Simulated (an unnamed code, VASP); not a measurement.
Two plane-wave programs on Cu

```xyz
1
Lattice="11.5703 0.0000 0.0000 0.0000 2.2082 0.0000 -4.5957 0.0000 21.7435" Properties=species:S:1:pos:R:3 pbc="T T T"
Cu    3.4873    1.1041   10.8717
```

Alike in both runs: functional LDA; k mesh 3 × 13 × 2; no spin polarisation.

The unnamed code relaxed the structure, and its values are those at the end. VASP's run is a single point on that final structure, the one shown.

```csv
,VASP,unnamed code
version,VASP 6.6.1,unnamed code
potentials or method,"VASP PAW LDA potentials, release 64 (Cu), cutoff 520 eV","plane waves, PAW"
occupations,"methfessel-paxton of order 1, width 0.1 eV",methfessel-paxton of order 1
valence electrons in the cell,11,19
```

```csv
,VASP,unnamed code,unnamed code less VASP
gap on the k mesh at the Fermi level (eV),none,none,-
pressure (GPa),0.0,0.0,-0.01
```

LDA's correlation is that of Perdew and Zunger in VASP and of Perdew and Wang (1992) in the unnamed code. A gap of «none» marks a metal or a gap that the smearing closes. VASP's potentials hold 11 valence electrons a cell and the unnamed code's 19, so a difference there can come from the potentials and not from the codes. The unnamed code's warnings: xc potential rough in thin density.
